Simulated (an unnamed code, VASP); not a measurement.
**SnSe: VASP beside the unnamed code**

```
CELL_PARAMETERS angstrom
0.00000 3.05467 3.05467
3.05467 0.00000 3.05467
3.05467 3.05467 0.00000
ATOMIC_POSITIONS crystal
Sn 0.00000 0.00000 0.00000
Se 0.25000 0.25000 0.25000
```

Alike in both runs: task relaxation of cell and atoms; functional r2SCAN; k mesh 12 × 12 × 12; occupations fermi-dirac, width 0.1 eV; no spin polarisation.

|  | VASP | unnamed code |
| --- | --- | --- |
| version | VASP 6.6.1 | unnamed code |
| potentials or method | VASP PAW PBE potentials, release 64 (Sn_d, Se) | PAW with the unnamed code's default frozen-core files, scalar-relativistic |
| plane-wave cutoff (eV) | 600 | 500 |
| valence electrons in the cell | 20 | 30 |

VASP gave:

```
relaxed volume (Å³/atom)                                     : 37.97
relaxed cell length with the largest relative difference (Å) : 4.753
```

**Question.** Which values does the unnamed code return?

**Answer.** Relaxed volume (Å³/atom): 37.93; relaxed cell length with the largest relative difference (Å): 4.752.

VASP's potentials were made for PBE, not for r2SCAN. VASP's potentials hold 20 valence electrons a cell and the unnamed code's 30, so a difference there can come from the potentials and not from the codes.

Noted on VASP's run: the volume moved by over 15 %.

Cost of the runs:

|  | VASP | unnamed code |
| --- | --- | --- |
| wall time | not given | 222 s |
| run on | 1 core | 1 thread |
| processor | Intel Xeon 6975P-C (Granite Rapids) | Intel Xeon at 2.5 GHz (Skylake/Cascade Lake) |
| launch command | `mpirun -np 1 vasp_std > vasp.out` | `dft run input.yaml --threads 1 --pin off --max-ram 2048MiB --backend cpu --events-out ev --progress --plain --runs-dir out` |

Each time is that of a single run on a shared host, so it is rough. The unnamed code's time covers its whole relaxation, of 5 steps. The unnamed code was a development build.
